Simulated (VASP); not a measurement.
Set up this calculation in VASP 6.6.1, as the native input.

```yaml
Task: single point
Functional: r2SCAN
Potentials_or_basis: VASP PAW PBE potentials, release 64 (Co, O)
Cutoff: 660 eV
k_mesh: 8 × 8 × 8
Occupations: gaussian, width 0.05 eV
Spin: collinear spin
Starting_moments: "[1.04, -0.05] μB"
Hubbard_terms: Co d U = 4.0 eV
Dipole_correction: no
Further_INCAR_settings: ALGO = Normal; EDIFF = 1e-06; NBANDS = 18
```

The system is CoO.

```
Co O
1.0
     0.00000    2.13150    2.13150
     2.13150    0.00000    2.13150
     2.13150    2.13150    0.00000
Co O
1 1
Direct
  0.00000 0.00000 0.00000
  0.50000 0.50000 0.50000
```

The input as run:

POSCAR

```
CoO
1.0
    0.0000000000      2.1315016600      2.1315016600
    2.1315016600      0.0000000000      2.1315016600
    2.1315016600      2.1315016600      0.0000000000
Co O
1 1
Direct
    0.0000000000      0.0000000000      0.0000000000
    0.5000000000      0.5000000000      0.5000000000
```

INCAR.step1

```
ALGO     = Normal         # electronic algorithm
EDIFF    = 1E-5           # SCF threshold, eV
ENCUT    = 660            # plane-wave cutoff, eV
GGA      = PE             # functional
GGA_COMPAT= F            
ISMEAR   = 0              # smearing method
ISPIN    = 2              # spin polarisation
LASPH    = T              # aspherical terms in the spheres
LCHARG   = F              # write CHGCAR
LDAU     = T              # DFT+U
LDAUJ    = 0 0          
LDAUL    = 2 -1           # shell
LDAUTYPE = 2            
LDAUU    = 4 0            # U, eV
LMAXMIX  = 4              # l up to which the mixer works
LREAL    = F              # projectors in reciprocal space
LWAVE    = T              # write WAVECAR
MAGMOM   = 1.04 -0.05     # initial moments
NBANDS   = 18             # bands
NELM     = 200            # most SCF steps
PREC     = Accurate       # precision mode
SIGMA    = 0.05           # smearing width, eV
```

INCAR.step2

```
ALGO     = Normal         # electronic algorithm
EDIFF    = 1E-6           # SCF threshold, eV
ENCUT    = 660            # plane-wave cutoff, eV
GGA_COMPAT= F            
ISIF     = 2              # what is computed and relaxed
ISMEAR   = 0              # smearing method
ISPIN    = 2              # spin polarisation
ISTART   = 1            
LASPH    = T              # aspherical terms in the spheres
LCHARG   = F              # write CHGCAR
LDAU     = T              # DFT+U
LDAUJ    = 0 0          
LDAUL    = 2 -1           # shell
LDAUPRINT= 1            
LDAUTYPE = 2            
LDAUU    = 4 0            # U, eV
LMAXMIX  = 4              # l up to which the mixer works
LMIXTAU  = T            
LORBIT   = 11             # projections on sites
LREAL    = F              # projectors in reciprocal space
LWAVE    = F              # write WAVECAR
MAGMOM   = 1.04 -0.05     # initial moments
METAGGA  = R2SCAN         # meta-GGA
NBANDS   = 18             # bands
NELM     = 200            # most SCF steps
PREC     = Accurate       # precision mode
SIGMA    = 0.05           # smearing width, eV
```

KPOINTS

```
k-points
0
Gamma
  8 8 8
```

Potentials or basis: VASP PAW PBE potentials, release 64 (Co, O).

Run with:

```sh
$ cat potpaw_PBE.64/Co/POTCAR potpaw_PBE.64/O/POTCAR > POTCAR
$ cp INCAR.step1 INCAR
$ mpirun -np 1 vasp_std > vasp.out
$ cp INCAR.step2 INCAR
$ mpirun -np 1 vasp_std > vasp.out
```

It gave:

| Property | Result |
| --- | --- |
| Pressure | -8.0 GPa |
| Band gap on the k mesh | zero (filled and empty bands overlap) |
| Net moment | 3.00 μB per cell |
| Site moments | Co +2.80; O +0.22 μB |
| Valence electrons inside the program's atomic spheres | Co 7.79; O 5.04 |

Caveat: the cell stands under tension; the PAW data sets were made with another functional, which shifts forces and pressure a little; a cell with one magnetic atom can't hold antiferromagnetic order, which such compounds often take.

It took 110 s on 1 thread of Intel Xeon 8481C, on a shared host, peak memory 0.2 GiB.
